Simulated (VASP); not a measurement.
Input of a VASP 6.6.1 run:

The input INCAR:

```
SYSTEM = FePt
PREC     = Accurate       ! precision mode
ENCUT    = 520            ! plane-wave cutoff, eV
EDIFF    = 1E-6           ! SCF threshold, eV
ISMEAR   = 1              ! smearing method
SIGMA    = 0.1            ! smearing width, eV
LREAL    = .FALSE.        ! projectors in reciprocal space
LASPH    = .TRUE.         ! aspherical terms in the spheres
NELM     = 150            ! most SCF steps
ALGO     = Normal         ! electronic algorithm
ISIF     = 2              ! what is computed and relaxed
LWAVE    = .FALSE.        ! write WAVECAR
LCHARG   = .FALSE.        ! write CHGCAR
ISPIN    = 2              ! spin polarisation
MAGMOM   = 3.5 0          ! initial moments
LORBIT   = 11             ! projections on sites
LMAXMIX  = 4              ! l up to which the mixer works
GGA      = PE             ! functional
NBANDS   = 20             ! bands
```

File KPOINTS:

```
Automatic mesh
0
G
  10 10 7
  0 0 0
```

Contents of POSCAR:

```
FePt
1.0
    2.7415369495      0.0000000000      0.0000000000
    0.0000000000      2.7415369495      0.0000000000
    0.0000000000      0.0000000000      3.7446364796
Fe Pt
1 1
Direct
    0.0000000000      0.0000000000      0.0000000000
    0.5000000000      0.5000000000      0.5000000000
```

Potentials or basis: VASP PAW PBE potentials, release 64 (Fe, Pt).

Launch:

```console
$ cat potpaw_PBE.64/Fe/POTCAR potpaw_PBE.64/Pt/POTCAR > POTCAR
$ mpirun -np 1 vasp_std > vasp.out
```

**Question.** Predict the site moments.

**Answer.** Fe +2.96; Pt +0.34 μB.

**Question.** Predict the pressure.

**Answer.** -1.1 GPa.

**Question.** Predict the net moment.

**Answer.** 3.32 μB per cell.

Stress tensor (GPa, compression positive):
```
-1.21  0.00  0.00
 0.00 -1.21  0.00
 0.00  0.00 -0.91
```

The PBE single point behind this (2 atoms in its input) needed 44 s of wall time on one MPI rank of Intel Xeon 8481C. The host was shared with other jobs, which can slow a run.
